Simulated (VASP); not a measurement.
Input of a VASP 6.6.1 run:

INCAR

```
PREC     = Accurate       # precision mode
ENCUT    = 520            # plane-wave cutoff, eV
EDIFF    = 1E-6           # SCF threshold, eV
ISMEAR   = -1             # smearing method
SIGMA    = 0.01           # smearing width, eV
LREAL    = Auto         
LASPH    = True           # aspherical terms in the spheres
NELM     = 60             # most SCF steps
ALGO     = Normal         # electronic algorithm
ISIF     = 2              # what is computed and relaxed
LWAVE    = False          # write WAVECAR
LCHARG   = False          # write CHGCAR
GGA      = PE             # functional
NBANDS   = 398            # bands
NELECT   = 706.0
```

Contents of KPOINTS:

```
Automatic mesh
0
Gamma
  1 1 1
```

Contents of POSCAR:

```
Ga32HO48
1.0
    5.0579508900      2.9202093400      9.0826160100
   -5.0579508900      2.9202093400      9.0826160100
    0.0000000000     -5.8404185800      9.0826160400
Ga O H
32 48 1
Direct
    0.4260301405      0.4262976401      0.4266561569
    0.3185319331      0.3185651481      0.3193799933
    0.0734115032      0.0734553945      0.0740251885
    0.1808216004      0.1809174890      0.1817254796
    0.4292496746      0.4279147466      0.9252354903
    0.3222269887      0.3211573856      0.8211146159
    0.0700914985      0.0717162671      0.5756204484
    0.1770512610      0.1783027559      0.6799418680
    0.4278324633      0.9245067202      0.4300490590
    0.3210263558      0.8203953799      0.3229902768
    0.0715215426      0.5750446205      0.0709063130
    0.1783137176      0.6791888853      0.1778728863
    0.4279475374      0.9279812576      0.9287733160
    0.3219646262      0.8223510584      0.8225364817
    0.0715729236      0.5716036782      0.5720347393
    0.1773407554      0.6771409818      0.6785456377
    0.9244508303      0.4293291783      0.4285840118
    0.8201334704      0.3224647396      0.3218651093
    0.5749060855      0.0702718857      0.0722918625
    0.6791167991      0.1771629337      0.1790714242
    0.9281279161      0.4278484442      0.9287178235
    0.8216407089      0.3222198851      0.8230671012
    0.5712971080      0.0716404179      0.5722122691
    0.6776248823      0.1775211733      0.6778292419
    0.9277876776      0.9282499202      0.4285225955
    0.8223433570      0.8217207729      0.3226272915
    0.5715144487      0.5713254393      0.0722264525
    0.6770062372      0.6778747707      0.1781627737
    0.9278258731      0.9279992635      0.9283774482
    0.8221195678      0.8221316280      0.8228228223
    0.5715939375      0.5716619493      0.5722523947
    0.6773139003      0.6774732534      0.6779887513
    0.3822902220      0.2216690500      0.0178565125
    0.2215395428      0.0171990851      0.3830189122
    0.0170538169      0.3823740899      0.2224508545
    0.1170872469      0.2777712902      0.4830430473
    0.4822195811      0.1172227593      0.2785062575
    0.2777862816      0.4824652163      0.1178173303
    0.3745743380      0.2218895815      0.5255845050
    0.2227596971      0.0278608099      0.8760311055
    0.0258664139      0.3752709531      0.7259108278
    0.1248328484      0.2775454818      0.9752383121
    0.4734644309      0.1243530934      0.7749058147
    0.2767128097      0.4715254960      0.6248849186
    0.3752006431      0.7252542594      0.0266815952
    0.2219443861      0.5248864338      0.3753288066
    0.0279052158      0.8753228940      0.2232990914
    0.1241691048      0.7743660069      0.4742959066
    0.4714869209      0.6242586691      0.2773838012
    0.2775262836      0.9745771401      0.1255612252
    0.3750212520      0.7205710681      0.5284193048
    0.2228224758      0.5265891658      0.8751579712
    0.0265630607      0.8739429767      0.7243285876
    0.1242746661      0.7790570220      0.9723857211
    0.4726731743      0.6257454395      0.7764697398
    0.2764368589      0.9728876700      0.6257428484
    0.8752961707      0.2228730706      0.0286279268
    0.7251694324      0.0259485271      0.3758584510
    0.5250717625      0.3746525479      0.2225565371
    0.6240572376      0.2769168565      0.4722264213
    0.9745010487      0.1248285048      0.2783165980
    0.7742493768      0.4736228912      0.1249470808
    0.8743647172      0.2230414695      0.5272128622
    0.7237115927      0.0267977482      0.8744863604
    0.5277063065      0.3751427453      0.7212187236
    0.6250024926      0.2766989921      0.9735917075
    0.9717916987      0.1244633847      0.7797368068
    0.7757433730      0.4727785888      0.6263264257
    0.8737846546      0.7237088598      0.0274361296
    0.7202949925      0.5278941525      0.3757789907
    0.5264458745      0.8745032278      0.2236922980
    0.6256623482      0.7758915648      0.4734622681
    0.9728638171      0.6249867739      0.2773962512
    0.7789205912      0.9718799578      0.1250006494
    0.8744845956      0.7225323491      0.5274390450
    0.7224424657      0.5268731489      0.8750672672
    0.5267152539      0.8744869184      0.7231638646
    0.6250231734      0.7771288416      0.9733837279
    0.9726979662      0.6250625229      0.7777656757
    0.7769499906      0.9729222374      0.6256010891
    0.2499326124      0.2500808937      0.2499413511
```

Potentials or basis: VASP PAW PBE potentials, release 64 (Ga_d, O, H).

Run with:

```bash
$ cat potpaw_PBE.64/Ga_d/POTCAR potpaw_PBE.64/O/POTCAR potpaw_PBE.64/H/POTCAR > POTCAR
$ mpirun -np 1 vasp_gam > vasp.out
```

(1) Estimate the largest force.

Answers

(1) 0.027 eV/Å.

Caveat: the k points lie up to 0.75 Å⁻¹ apart; the cell carries a net charge on a neutralising background, which shifts energy and pressure.

Time and hardware: the PBE single point behind this (81 atoms in its input) took 17 min of wall time on one MPI rank of Intel Xeon 8481C. The host was shared, so the time is rough.
